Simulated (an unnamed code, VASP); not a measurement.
# Si: VASP beside the unnamed code

The input INCAR:

```
PREC = Accurate
ENCUT = 520
EDIFF = 1E-6
ISMEAR = 0
SIGMA = 0.03
LREAL = False
LASPH = True
NELM = 100
ALGO = Normal
ISIF = 2
LWAVE = False
LCHARG = False
GGA = PS
NBANDS = 16
```

The input KPOINTS:

```
Automatic mesh
0
Gamma
  10 10 10
```

Contents of POSCAR:

```
Si
1.0
   -3.2225222385      3.2225222385      1.9186812134
    3.2225222385     -3.2225222385      1.9186812134
    2.7574159360      2.7574159360     -1.9186812134
Si
4
Direct
    0.1787304307      0.1787304307      0.3574608614
    0.8212695693      0.8212695693      0.6425391386
    0.1787304307      0.8212695693      0.0000000000
    0.8212695693      0.1787304307      0.0000000000
```

Input for the unnamed code:

```yaml
crystal:
  lattice:
    - [-3.2225222385, 3.2225222385, 1.9186812134]
    - [3.2225222385, -3.2225222385, 1.9186812134]
    - [2.757415936, 2.757415936, -1.9186812134]
  atoms:
    - { symbol: Si, position: [0.1787304307, 0.1787304307, 0.3574608614] }
    - { symbol: Si, position: [0.8212695693, 0.8212695693, 0.6425391386] }
    - { symbol: Si, position: [0.1787304307, 0.8212695693, 0.0] }
    - { symbol: Si, position: [0.8212695693, 0.1787304307, 0.0] }
basis:
  ecutwfc: 420
kpoints:
  mp_grid: { grid: [10, 10, 10] }
hamiltonian:
  xc: pbesol
  pseudopotentials: { kind: paw, paw: { folder: soft_1 } }
scf:
  occupations: { method: gaussian, width: 0.03 }
output:
  forces: true
  stress: true
  eigenvalues: true
```

Change from the starting cell: engineering shear strain xy -0.1400, equal normal strain along x and y -0.1000.

Alike in both runs: task single point; functional PBEsol; k mesh 10 × 10 × 10; occupations gaussian, width 0.03 eV; no spin polarisation.

```csv
,VASP,unnamed code
version,VASP 6.6.1,unnamed code
potentials or method,"VASP PAW PBE potentials, release 64 (Si)","scalar-relativistic, plane waves, PAW"
plane-wave cutoff (eV),520,420
valence electrons in the cell,16,16
```

|  | VASP | unnamed code | unnamed code less VASP |
| --- | --- | --- | --- |
| gap on the k mesh at the Fermi level (eV) | none | none | - |
| pressure (GPa) | 27.1 | 27.0 | -0.14 |
| traceless stress, the component that is largest in VASP (GPa) | -14.29 | -14.25 | +0.046 |
| rms of the force components (eV/Å) | 1.815 | 1.812 | -0.0024 |

VASP's potentials were made for PBE, not for PBEsol, and the unnamed code warns of the same on its side. Atom by atom the forces differ by 0.003 eV/Å (rms over components). A gap of «none» marks a metal or a gap that the smearing closes. The functional is the same, so the differences come from potentials, cutoffs and numerics.

How long it took:

|  | VASP | unnamed code |
| --- | --- | --- |
| wall time | not given | 10 s |
| run on | 1 core | 1 thread |
| processor | AMD EPYC 9R45 (Zen 5) | Intel Xeon Platinum 8375C (Ice Lake) |
| launch command | `mpirun -np 1 vasp_std > vasp.out` | `dft run input.yaml --threads 1 --pin off --max-ram 2048MiB --backend cpu --events-out ev --progress --plain --runs-dir out` |

Each time is that of a single run on a host shared with other jobs, which can slow it. A time includes anything else that the run computed. The unnamed code was a development build.
